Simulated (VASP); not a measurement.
Input of a VASP 6.6.1 run:

Contents of INCAR:

```
SYSTEM = Na
  PREC = Accurate
  ENCUT = 500
  EDIFF = 1E-6
  ISMEAR = 0
  SIGMA = 0.1
  LREAL = .FALSE.
  LASPH = .TRUE.
  NELM = 120
  ALGO = Normal
  ISIF = 2
  LWAVE = .FALSE.
  LCHARG = .FALSE.
  GGA = PS
  NBANDS = 10
  GGA_COMPAT = .FALSE.
```

Contents of KPOINTS:

```
regular mesh
0
G
  14 14 14
  0 0 0
```

Contents of POSCAR:

```
Na
1.0
   -2.1367692500      2.1367692500      2.1367692500
    2.1367692500     -2.1367692500      2.1367692500
    2.1367692500      2.1367692500     -2.1367692500
Na
1
Direct
    0.0000000000      0.0000000000      0.0000000000
```

Potentials or basis: VASP PAW PBE potentials, release 64 (Na_pv).

Run with:

```console
$ cat potpaw_PBE.64/Na_pv/POTCAR > POTCAR
$ mpirun -np 1 vasp_std > vasp.out
```

(1) Estimate the pressure.

(2) Predict the band gap on the k mesh.

Results:

(1) -0.5 GPa.

(2) zero (an odd number of electrons rules out a gap without spin polarisation).

Caveat: the cell differs from its parent crystal (strained); the PAW data sets were made with another functional, which shifts forces and pressure a little.

Time and hardware: the PBEsol single point behind this took 19 s of wall time on one MPI rank of Intel Xeon 8481C. The host was shared with other jobs.
